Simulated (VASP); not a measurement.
CdS, 2 atoms in the cell. The cell holds a slab with vacuum, 2 atoms: a = 4.226 Å, b = 4.226 Å, c = 28.000 Å, α = 90.00°, β = 90.00°, γ = 120.00°. 

| Property | Result |
| --- | --- |
| Program | VASP 6.6.1 |
| Task | single point |
| Functional | PBE |
| Dispersion | D3(BJ) |
| Potentials or basis | VASP PAW PBE potentials, release 64 (Cd, S) |
| Cutoff | 400 eV |
| k mesh | 6 × 6 × 1 |
| Occupations | gaussian, width 0.1 eV |
| Spin | no spin polarisation |
| Dipole correction | yes |
| Further INCAR settings | ALGO = Normal; EDIFF = 1e-06; NBANDS = 16; NELMDL = -8 |

Potentials or basis: VASP PAW PBE potentials, release 64 (Cd, S).

Run with:

```console
$ cat potpaw_PBE.64/Cd/POTCAR potpaw_PBE.64/S/POTCAR > POTCAR
$ mpirun -np 1 vasp_std > vasp.out
```

Hardware: 1 thread of Intel(R) Xeon(R) Processor (Emerald Rapids) (shared host).

Question: Estimate the wall time of this run.

Answer: Run time: 2.2 min on 1 thread of Intel(R) Xeon(R) Processor (Emerald Rapids), on a shared host, peak memory 0.39 GiB. Counts: scf iterations 25, k points 7.
